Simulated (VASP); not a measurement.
The system is BP.

```xyz
2
Lattice="0.0000 2.2683 2.2683 2.2683 0.0000 2.2683 2.2683 2.2683 0.0000" Properties=species:S:1:pos:R:3 pbc="T T T"
B     0.0000    0.0000    0.0000
P     1.1342    1.1342    1.1342
```

Base run:

| Quantity | Value |
| --- | --- |
| Program | VASP 6.6.1 |
| Functional | r2SCAN |
| Potentials or basis | VASP PAW PBE potentials, release 64 (B, P) |
| Cutoff | 550 eV |
| k mesh | 8 × 8 × 8 |
| Occupations | gaussian, width 0.01 eV |
| Spin | no spin polarisation |

Its results: band gap on the k mesh 1.48 eV (least direct gap 3.64 eV); pressure -0.5 GPa.

Problem. The run is repeated on the same cell with these changes: functional from r2SCAN to PBE; cutoff from 550 eV to 500 eV. What comes out?

Solution. Band gap on the k mesh 1.27 eV (least direct gap 3.40 eV); pressure 1.1 GPa.

Caveats: the PAW data sets were made with another functional, which shifts forces and pressure a little (at least some runs).

A k mesh can miss the band edges.

Wall time of the runs with 2 atoms in the input: PBE single point, 6.4 s; r2SCAN single point, 42 s. They ran on one MPI rank of Intel Xeon 8481C. Launch command: `mpirun -np 1 vasp_std > vasp.out`. This isn't a like-for-like benchmark. The hosts were shared with other jobs.
